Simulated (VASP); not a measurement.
A run of VASP 6.6.1:

The input INCAR:

```
SYSTEM = SnO2
  ALGO = Normal
  DIPOL = 0.5 0.5 0.500
  EDIFF = 1E-6
  ENCUT = 520
  GGA = PE
  GGA_COMPAT = .False.
  IDIPOL = 3
  ISIF = 2
  ISMEAR = 0
  IVDW = 12
  LASPH = .True.
  LCHARG = .True.
  LDIPOL = .True.
  LELF = .True.
  LREAL = .False.
  LVACPOTAV = .True.
  LVHAR = .True.
  LWAVE = .False.
  NBANDS = 20
  NELM = 120
  NELMDL = -8
  PREC = Accurate
  SIGMA = 0.02
```

The input KPOINTS:

```
k-points
0
Gamma
  9 9 1
  0 0 0
```

File POSCAR:

```
SnO2
1.0
    2.9580000000      0.0000000000      0.0000000000
   -1.4790000000      2.5617031444      0.0000000000
    0.0000000000      0.0000000000     32.0000000000
Sn O
1 2
Direct
    0.0000000000      0.0000000000      0.5000000000
    0.3333333333      0.6666666667      0.5339375000
    0.6666666667      0.3333333333      0.4660625000
```

Potentials or basis: VASP PAW PBE potentials, release 64 (Sn_d, O).

Run with:

```console
$ cat potpaw_PBE.64/Sn_d/POTCAR potpaw_PBE.64/O/POTCAR > POTCAR
$ mpirun -np 1 vasp_std > vasp.out
```

Hardware: 1 thread of Intel Xeon 8481C (shared host).

Problem. Estimate the wall time of this run.

Solution. Run time: 2.7 min on 1 thread of Intel Xeon 8481C (shared host), peak memory 0.38 GiB. Counts: scf iterations 23, k points 12.
